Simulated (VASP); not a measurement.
Crystal: SmF.

```
Sm F
1.0
     3.72081    0.00000    0.00000
    -1.86041    3.22232    0.00000
     0.00000    0.00000    4.46759
Sm F
1 1
Direct
  0.00000 0.00000 0.50000
  0.00000 0.00000 0.00000
```

The cell was generated, and may not be a known phase.

```yaml
Program: VASP 6.6.1
Task: relaxation of cell and atoms
Functional: PBE
Potentials_or_basis: VASP PAW PBE potentials, release 64 (Sm_3, F), 4f in core
Cutoff: 600 eV
k_mesh: 18 × 18 × 12
Occupations: gaussian, width 0.1 eV
Spin: no spin polarisation
```

At the start: pressure 1.0 GPa; volume 26.78 Å³/atom.

**Question.** How do energy, volume and symmetry change on relaxing?

**Answer.** Over 5 steps the energy falls by 2.0 meV/atom and the volume is 27.56 Å³/atom (+2.9 %); space group P6/mmm (No. 191, to 0.1 Å) before and after.

Step by step:
```
step  energy change (eV)  largest force (eV/Å)  pressure (GPa)  volume (Å³)
   1              0.0000                0.0000            1.01        53.56
   2             -0.0003                0.0000           -0.57        54.88
   3             -0.0023                0.0000            0.17        54.24
   4             -0.0038                0.0000            0.07        54.74
   5             -0.0041                0.0000            0.00        55.12
```

Final structure:
```yaml
crystal:
  lattice:
    - [3.76637, 0.00000, 0.00000]
    - [-1.88318, 3.26177, 0.00000]
    - [0.00000, 0.00000, 4.48655]
  atoms:
    - { symbol: Sm, position: [0.00000, 0.00000, 0.50000] }
    - { symbol: F, position: [0.00000, 0.00000, 0.00000] }
```

Caveat: the run has no spin polarisation.

Cost: the PBE cell relaxation behind this (2 atoms in its input) took 8.1 min on one MPI rank of Intel Xeon Platinum 8259CL (Skylake/Cascade Lake). Command: `mpirun -np 1 vasp_std > vasp.out`. The host was shared with other jobs.
